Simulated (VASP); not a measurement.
# FeO in VASP: settings compared, part 2 of 3

VASP 6.6.1. Earlier steps stand in the parts before.

## Step 3: Single point, PBE, collinear spin, ferromagnetic start (atoms moved at random)

Input file INCAR:

```
PREC = Accurate
ENCUT = 520
EDIFF = 1E-6
ISMEAR = -1
SIGMA = 0.05
LREAL = False
LASPH = True
NELM = 150
ALGO = Normal
ISIF = 2
LWAVE = False
LCHARG = False
ISPIN = 2
MAGMOM = 3 3 0 0
LORBIT = 11
LMAXMIX = 4
GGA = PE
NBANDS = 26
```

Input file KPOINTS:

```
regular mesh
0
Gamma
  9 9 5
```

Input file POSCAR:

```
FeO
1.0
    3.0458920022      0.0000000000      0.0000000000
    0.0000000000      3.0458920022      0.0000000000
    0.0000000000      0.0000000000      5.4642115070
Fe O
2 2
Direct
    0.4945490000      0.0058170000      0.4987940000
   -0.0036020000      0.4892050000      0.0041160000
    0.4831590000      0.5007770000      0.2568310000
    0.5100890000      0.5110770000      0.7449730000
```

Potentials or basis: VASP PAW PBE potentials, release 64 (Fe, O).

On the command line:

```
$ cat potpaw_PBE.64/Fe/POTCAR potpaw_PBE.64/O/POTCAR > POTCAR
$ mpirun -np 1 vasp_std > vasp.out
```

It took 4.7 min on 1 thread of Intel Xeon 6975P-C (Granite Rapids), shared host; peak memory 0.45 GiB.

Results (log left out):

- Free energy: -29.6426 eV
- Pressure: -9.0 GPa
- Largest force: 0.286 eV/Å
- Net moment: 7.49 μB per cell
- Site moments: Fe +3.42, +3.49; O +0.21 μB
- Valence electrons inside the program's atomic spheres: Fe 6.74, 6.68; O 4.98, 4.97

Forces on the atoms (eV/Å):
```
Fe   0.025 -0.031  0.182
Fe  -0.028  0.150 -0.198
O    0.051 -0.012 -0.245
O   -0.047 -0.106  0.261
```

Stress tensor (GPa, compression positive):
```
 -7.83  -0.01   0.13
 -0.01  -7.88  -0.18
  0.13  -0.18 -11.40
```

Levels at points of the mesh, in eV from the Fermi level:
Spin up:
| k point | band 15 | band 16 | band 17 | band 18 | band 19 | band 20 | band 21 | band 22 |
| --- | --- | --- | --- | --- | --- | --- | --- | --- |
| (0.00, 0.00, 0.00) | -3.08 | -2.58 | -0.09 | 0.18 | 0.56 | 4.76 | 6.24 | 12.39 |
Spin down:
```csv
k point,band 8,band 9,band 10,band 11,band 12,band 13
"(0.00, 0.00, 0.00)",-2.74,-2.62,-1.70,-0.57,0.53,0.56
```

Caveat: the cell differs from its parent crystal (atoms moved at random); the cell stands under tension; semilocal functionals often make such compounds metallic where correlation or magnetic order opens a gap, which also shifts bond lengths; the run started ferromagnetic, and an antiferromagnetic order may lie lower in energy.

## Step 4: Single point, PBEsol, collinear spin

Input file INCAR:

```
PREC     = Accurate       # precision mode
ENCUT    = 520            # plane-wave cutoff, eV
EDIFF    = 1E-6           # SCF threshold, eV
ISMEAR   = -1             # smearing method
SIGMA    = 0.05           # smearing width, eV
LREAL    = F              # projectors in reciprocal space
LASPH    = T              # aspherical terms in the spheres
NELM     = 150            # most SCF steps
ALGO     = Normal         # electronic algorithm
ISIF     = 2              # what is computed and relaxed
LWAVE    = F              # write WAVECAR
LCHARG   = T              # write CHGCAR
ISPIN    = 2              # spin polarisation
MAGMOM   = -2.68 0.05 0 0 # initial moments
LORBIT   = 11             # projections on sites
LMAXMIX  = 4              # l up to which the mixer works
GGA      = PS             # functional
LELF     = T              # ELF
LVHAR    = T            
NBANDS   = 26             # bands
```

Input file KPOINTS:

```
Automatic mesh
0
Gamma
  9 9 5
```

Input file POSCAR:

```
FeO
1.0
    3.0458920022      0.0000000000      0.0000000000
    0.0000000000      3.0458920022      0.0000000000
    0.0000000000      0.0000000000      5.4642115070
Fe O
2 2
Direct
    0.5000000000      0.0000000000      0.5000000000
    0.0000000000      0.5000000000      0.0000000000
    0.5000000000      0.5000000000      0.2500000000
    0.5000000000      0.5000000000      0.7500000000
```

Potentials or basis: VASP PAW PBE potentials, release 64 (Fe, O).

On the command line:

```
$ cat potpaw_PBE.64/Fe/POTCAR potpaw_PBE.64/O/POTCAR > POTCAR
$ mpirun -np 1 vasp_std > vasp.out
```

OUTCAR:

```text
PREC = Accurate
   ENCUT = 520
   EDIFF = 1E-6
   ISMEAR = -1
   LREAL = F
   LASPH = T
   NELM = 150
   ISIF = 2
   ISPIN = 2
   LORBIT = 11
   GGA = PS

 ion  position               nearest neighbor table
   1  0.500  0.000  0.500-   3 2.05   4 2.05   3 2.05   4 2.05
   2  0.000  0.500  0.000-   3 2.05   4 2.05   3 2.05   4 2.05
   3  0.500  0.500  0.250-   1 2.05   2 2.05   1 2.05   2 2.05
   4  0.500  0.500  0.750-   1 2.05   2 2.05   1 2.05   2 2.05

  LATTYP: Found a simple tetragonal cell.
 ALAT       =     3.0458920022
 C/A-ratio  =     1.7939610147

  Lattice vectors:

 A1 = (   3.0458920022,   0.0000000000,   0.0000000000)
 A2 = (   0.0000000000,   3.0458920022,   0.0000000000)
 A3 = (   0.0000000000,   0.0000000000,   5.4642115070)

Analysis of symmetry for initial positions (statically):
=====================================================================
 Subroutine PRICEL returns:
[... 1599 lines left out ...]

  FORCE on cell =-STRESS in cart. coord.  units (eV):
  Direction    XX          YY          ZZ          XY          YZ          ZX
  --------------------------------------------------------------------------------------
  -------------------------------------------------------------------------------------
  Total       -8.9818226     -6.5532019    -10.4166963      0.0000000      0.0000000      0.0000000
  in kB     -283.8693834   -207.1131272   -329.2183851      0.0000000      0.0000000      0.0000000
  external PRESSURE =    -273.4002986 kB  Pullay stress =       0.0000000 kB

 VOLUME and BASIS-vectors are now :
 -----------------------------------------------------------------------------
  energy-cutoff  :      520.00
  volume of cell :       50.69
      direct lattice vectors                 reciprocal lattice vectors
     3.045892002  0.000000000  0.000000000     0.328311050  0.000000000  0.000000000
     0.000000000  3.045892002  0.000000000     0.000000000  0.328311050  0.000000000
     0.000000000  0.000000000  5.464211507     0.000000000  0.000000000  0.183009021

 POSITION                                       TOTAL-FORCE (eV/Angst)
 -----------------------------------------------------------------------------------
      1.52295      0.00000      2.73211         0.000000     -0.000000      0.000000
      0.00000      1.52295      0.00000         0.000000     -0.000000      0.000000
      1.52295      1.52295      1.36605         0.000000      0.000000     -0.774336
      1.52295      1.52295      4.09816         0.000000     -0.000000      0.774336
 -----------------------------------------------------------------------------------
    total drift:                                0.000000     -0.000000     -0.000000

  FREE ENERGIE OF THE ION-ELECTRON SYSTEM (eV)
  ---------------------------------------------------
  free  energy   TOTEN  =       -30.4746602682 eV

  energy  without entropy=      -30.4156562279  energy(sigma->0) =      -30.44515825

 total charge

# of ion       s       p       d       tot
------------------------------------------
    1        0.342   0.361   6.011   6.714
    2        0.319   0.342   6.174   6.835
    3        1.556   3.356   0.000   4.912
    4        1.556   3.356   0.000   4.912
--------------------------------------------------
tot          3.772   7.416  12.185  23.373

 magnetization (x)

# of ion       s       p       d       tot
------------------------------------------
    1       -0.023  -0.010  -3.241  -3.275
    2       -0.013  -0.006   0.035   0.016
    3       -0.007  -0.063   0.000  -0.071
    4       -0.007  -0.063   0.000  -0.071
--------------------------------------------------
tot         -0.052  -0.143  -3.205  -3.400
```

OSZICAR:

```text
N       E                     dE             d eps       ncg     rms          rms(c)
DAV:   1     0.237571192011E+03    0.23757E+03   -0.12369E+04  7816   0.119E+03
DAV:   2    -0.741872356063E+01   -0.24499E+03   -0.21993E+03  7878   0.294E+02
DAV:   3    -0.362302245239E+02   -0.28812E+02   -0.27163E+02  9608   0.114E+02
[... 32 lines left out ...]
DAV:  36    -0.304746401020E+02   -0.36361E-04   -0.23361E-04 10948   0.863E-02    0.733E-02
DAV:  37    -0.304746530351E+02   -0.12933E-04   -0.26081E-04 11398   0.936E-02    0.514E-02
DAV:  38    -0.304746504942E+02    0.25409E-05   -0.42242E-04 11114   0.123E-01    0.203E-02
DAV:  39    -0.304746600421E+02   -0.95479E-05   -0.45366E-05 10102   0.458E-02    0.121E-02
DAV:  40    -0.304746602682E+02   -0.22610E-06   -0.31523E-06  4864   0.122E-02
   1 F= -.30474660E+02 E0= -.30445158E+02  d E =-.590040E-01  mag=    -3.4642
```

It took 3.4 min on 1 thread of Intel Xeon 6975P-C (Granite Rapids), shared host; peak memory 0.27 GiB.

What came out:

| Property | Result |
| --- | --- |
| Free energy | -30.4747 eV |
| Pressure | -27.3 GPa |
| Largest force | 0.774 eV/Å |
| Net moment | -3.46 μB per cell |
| Site moments | Fe -3.27, +0.02; O -0.07 μB |
| Valence electrons inside the program's atomic spheres | Fe 6.71, 6.83; O 4.91 |

Forces on the atoms (eV/Å):
```
Fe   0.000  0.000  0.000
Fe   0.000  0.000  0.000
O    0.000  0.000 -0.774
O    0.000  0.000  0.774
```

Caveat: the stress differs along the axes, from -33 to -21 GPa; the PAW data sets were made with another functional, which shifts forces and pressure a little; semilocal functionals often make such compounds metallic where correlation or magnetic order opens a gap, which also shifts bond lengths. With open d or f shells a metallic result of PBEsol can be an artefact of self-interaction; +U or a hybrid may open a gap.

## Step 5: Single point, LDA, collinear spin, ferromagnetic start

This run uses another cell than the first one, of 13.43 Å³/atom.

Input file INCAR:

```
PREC = Accurate
ENCUT = 600
EDIFF = 1E-6
ISMEAR = -1
SIGMA = 0.05
LREAL = F
LASPH = T
NELM = 200
ALGO = Normal
ISIF = 2
LWAVE = F
LCHARG = F
ISPIN = 2
MAGMOM = 3 3 0 0
LORBIT = 11
LMAXMIX = 4
GGA = CA
NBANDS = 26
GGA_COMPAT = F
```

KPOINTS is that of step 4.

Input file POSCAR:

```
FeO
1.0
    3.1056305412      0.0000000000      0.0000000000
    0.0000000000      3.1056305412      0.0000000000
    0.0000000000      0.0000000000      5.5713801170
Fe O
2 2
Direct
    0.5000000000      0.0000000000      0.5000000000
    0.0000000000      0.5000000000      0.0000000000
    0.5000000000      0.5000000000      0.2500000000
    0.5000000000      0.5000000000      0.7500000000
```

Potentials or basis: VASP PAW LDA potentials, release 64 (Fe, O).

On the command line:

```
$ cat potpaw_LDA.64/Fe/POTCAR potpaw_LDA.64/O/POTCAR > POTCAR
$ mpirun -np 1 vasp_std > vasp.out
```

Run time: 4.1 min. Hardware: 1 thread of Oxide Virtual Turin-like, shared host; peak memory 0.21 GiB.

The run converged. Its results:

```yaml
Free_energy: -31.7762 eV
Pressure: -27.7 GPa
Net_moment: 6.93 μB per cell
Site_moments: Fe +3.23; O +0.15 μB
Valence_electrons_inside_the_program's_atomic_spheres: Fe 6.67; O 4.89
```

Stress tensor (GPa, compression positive):
```
-25.00   0.00   0.00
  0.00 -25.00   0.00
  0.00   0.00 -33.04
```

Levels at points of the mesh, in eV from the Fermi level:
Spin up:
| k point | band 13 | band 14 | band 15 | band 16 | band 17 | band 18 | band 19 | band 20 | band 21 | band 22 |
| --- | --- | --- | --- | --- | --- | --- | --- | --- | --- | --- |
| (0.00, 0.00, 0.00) | -2.63 | -2.62 | -2.54 | -2.17 | 0.22 | 0.22 | 0.54 | 4.71 | 5.98 | 12.10 |
Spin down:
| k point | band 9 | band 10 | band 11 | band 12 | band 13 | band 14 |
| --- | --- | --- | --- | --- | --- | --- |
| (0.00, 0.00, 0.00) | -2.16 | -1.25 | -0.55 | 0.40 | 0.40 | 0.41 |

Caveat: the stress differs along the axes, from -33 to -25 GPa; semilocal functionals often make such compounds metallic where correlation or magnetic order opens a gap, which also shifts bond lengths; the run started ferromagnetic, and an antiferromagnetic order may lie lower in energy. With open d or f shells a metallic result of LDA can be an artefact of self-interaction; +U or a hybrid may open a gap.

[end of part 2 of 3]
